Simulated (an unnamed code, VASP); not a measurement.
Two plane-wave programs on Ni

File INCAR:

```
  PREC = Accurate
  ENCUT = 520
  EDIFF = 1E-6
  ISMEAR = -1
  SIGMA = 0.05
  LREAL = F
  LASPH = T
  NELM = 150
  ALGO = Normal
  ISIF = 2
  LWAVE = F
  LCHARG = T
  ISPIN = 2
  MAGMOM = 0.616 0.616 0.63 0.63
  LORBIT = 11
  LMAXMIX = 4
  GGA = CA
  LELF = T
  LVHAR = T
  NBANDS = 32
```

KPOINTS

```
regular mesh
0
Gamma
  17 17 5
```

File POSCAR:

```
Ni
1.0
    2.4811230406      0.0000000000      0.0000000000
   -1.2405615203      2.1487155831      0.0000000000
    0.0000000000      0.0000000000      8.1346471666
Ni
4
Direct
    1.0000000000      1.0000000000      0.0000000000
    1.0000000000      1.0000000000      0.5000000000
    0.3333333333      0.6666666667      0.2500000000
    0.6666666667      0.3333333333      0.7500000000
```

Input for the unnamed code:

```yaml
crystal:
  lattice:
    - [2.4811230406, 0.0, 0.0]
    - [-1.2405615203, 2.1487155831, 0.0]
    - [0.0, 0.0, 8.1346471666]
  atoms:
    - { symbol: Ni, position: [1.0, 1.0, 0.0], spin: 0.616 }
    - { symbol: Ni, position: [1.0, 1.0, 0.5], spin: 0.616 }
    - { symbol: Ni, position: [0.3333333333, 0.6666666667, 0.25], spin: 0.63 }
    - { symbol: Ni, position: [0.6666666667, 0.3333333333, 0.75], spin: 0.63 }
hamiltonian:
  xc: lda
  pseudopotentials:
    kind: paw
    paw:
      Ni: "pseudopotentials/Ni.paw"
basis:
  ecutwfc: 420
  fft_grid_basis: typed
kpoints:
  mp_grid: { grid: [17, 17, 5], shift: [0, 0, 0] }
magnetization:
  spin_polarized: true
scf:
  occupations: { method: fermi_dirac, width: 0.05 }
  lower_state_search: "off"
output:
  stress: true
```

Alike in both runs: task single point; functional LDA; k mesh 17 × 17 × 5; occupations fermi-dirac, width 0.05 eV; collinear spin.

|  | VASP | unnamed code |
| --- | --- | --- |
| version | VASP 6.6.1 | unnamed code |
| potentials or method | VASP PAW LDA potentials, release 64 (Ni) | plane waves (420 eV) with PAW, scalar-relativistic |
| plane-wave cutoff (eV) | 520 | 420 |
| valence electrons in the cell | 40 | 72 |

|  | VASP | unnamed code | unnamed code less VASP |
| --- | --- | --- | --- |
| pressure (GPa) | -15.9 | -16.0 | -0.07 |
| traceless stress, the component that is largest in VASP (GPa) | -0.22 | -0.21 | +0.010 |
| net moment per atom (μB) | 0.60 | 0.62 | +0.025 |
| size of the moment on the site where the two differ most (μB) | 0.60 | 0.65 | +0.049 |

The unnamed code warns that its potentials were made for another functional, while VASP's fit it. LDA's correlation is that of Perdew and Zunger in VASP and of Perdew and Wang (1992) in the unnamed code. Site moments also hang on the region over which each program counts them. VASP's potentials hold 40 valence electrons a cell and the unnamed code's 72, so a difference there can come from the potentials and not from the codes.

Run times:

|  | unnamed code | VASP |
| --- | --- | --- |
| wall time | 18 s | not given |
| run on | 2 threads | 1 core |
| processor | Arm Neoverse V2 | AMD EPYC (Zen 3) |
| launch command | not recorded | `mpirun -np 1 vasp_std > vasp.out` |

Each time is that of a single run on a shared host, so it is rough. A run may also have computed things that aren't shown. The unnamed code was a development build.
